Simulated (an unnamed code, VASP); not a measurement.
Two plane-wave programs on TiSi4Ir

Contents of INCAR:

```
ALGO     = Normal         # electronic algorithm
EDIFF    = 1E-7           # SCF threshold, eV
EDIFFG   = -0.04          # ionic threshold
ENCUT    = 500            # plane-wave cutoff, eV
GGA      = PE             # functional
GGA_COMPAT= False        
IBRION   = 2              # ionic algorithm
ISIF     = 3              # what is computed and relaxed
ISMEAR   = 0              # smearing method
LASPH    = True           # aspherical terms in the spheres
LCHARG   = False          # write CHGCAR
LREAL    = False          # projectors in reciprocal space
LWAVE    = False          # write WAVECAR
NELM     = 120            # most SCF steps
NELMIN   = 4            
NSW      = 90             # ionic steps
PREC     = Accurate       # precision mode
SIGMA    = 0.1            # smearing width, eV
```

Contents of KPOINTS:

```
k-points
0
Gamma
  6 6 4
```

The input POSCAR:

```
TiSi4Ir
1.0
    3.6113695523      0.0000000000      0.0000000000
    0.0000000000      3.6113695523      0.0000000000
    0.0000000000      0.0000000000      7.2674543651
Ti Si Ir
1 4 1
Direct
    0.0000000000      0.0000000000      0.0000000000
    0.5000000000      0.0000000000      0.7379577330
    0.0000000000      0.5000000000      0.2620422670
    0.5000000000      0.0000000000      0.2620422670
    0.0000000000      0.5000000000      0.7379577330
    0.5000000000      0.5000000000      0.5000000000
```

Input for the unnamed code:

```yaml
crystal:
  lattice:
    - [3.6113695523, 0.0, 0.0]
    - [0.0, 3.6113695523, 0.0]
    - [0.0, 0.0, 7.2674543651]
  atoms:
    - { symbol: Ti, position: [0.0, 0.0, 0.0] }
    - { symbol: Si, position: [0.5, 0.0, 0.737957733] }
    - { symbol: Si, position: [0.0, 0.5, 0.262042267] }
    - { symbol: Si, position: [0.5, 0.0, 0.262042267] }
    - { symbol: Si, position: [0.0, 0.5, 0.737957733] }
    - { symbol: Ir, position: [0.5, 0.5, 0.5] }
basis:
  ecutwfc: 420
kpoints:
  mp_grid: { grid: [6, 6, 4] }
hamiltonian:
  xc: pbe
scf:
  occupations: { method: gaussian, width: 0.1 }
  lower_state_search: "off"
output:
  forces: true
  stress: true
  eigenvalues: true
relax:
  adjacent_minimum: "off"
  f_tol: 0.04
  max_steps: 70
  cell: { stress_tol: 0.4 }
```

Change from the starting cell: species swapped into the NaYF4 type (P4/mmm, No. 123).

Alike in both runs: task relaxation of cell and atoms; functional PBE; k mesh 6 × 6 × 4; occupations gaussian, width 0.1 eV; no spin polarisation.

|  | VASP | unnamed code |
| --- | --- | --- |
| version | VASP 6.6.1 | unnamed code |
| potentials or method | VASP PAW PBE potentials, release 64 (Ti_sv, Si, Ir) | scalar-relativistic, plane waves, PAW |
| plane-wave cutoff (eV) | 500 | 420 |
| valence electrons in the cell | 37 | 45 |

|  | VASP | unnamed code | unnamed code less VASP |
| --- | --- | --- | --- |
| gap on the k mesh at the Fermi level, each at its own relaxed structure (eV) | none | none | - |
| relaxed volume (Å³/atom) | 15.82 | 15.81 | -0.007 |
| relaxed length of the cell vector where the two differ most in proportion (Å) | 7.288 | 7.293 | +0.0051 |

A gap of «none» marks a metal or a gap that the smearing closes. VASP's potentials hold 37 valence electrons a cell and the unnamed code's 45, so a difference there can come from the potentials and not from the codes.

Spin-orbit coupling is off throughout.

Time and hardware:

|  | unnamed code | VASP |
| --- | --- | --- |
| wall time | 11 s | not given |
| run on | 1 thread | 1 core |
| processor | Intel Xeon 6975P-C (Granite Rapids) | AMD EPYC 9R45 (Zen 5) |
| launch command | `dft run input.yaml --threads 1 --pin off --max-ram 2560MiB --backend cpu --events-out ev --progress --plain --runs-dir out` | `mpirun -np 1 vasp_std > vasp.out` |

Each run was timed once on a shared host, so it is rough. The unnamed code's time covers its whole relaxation, of 3 steps. The unnamed code was a development build. These times show the scale of the cost.
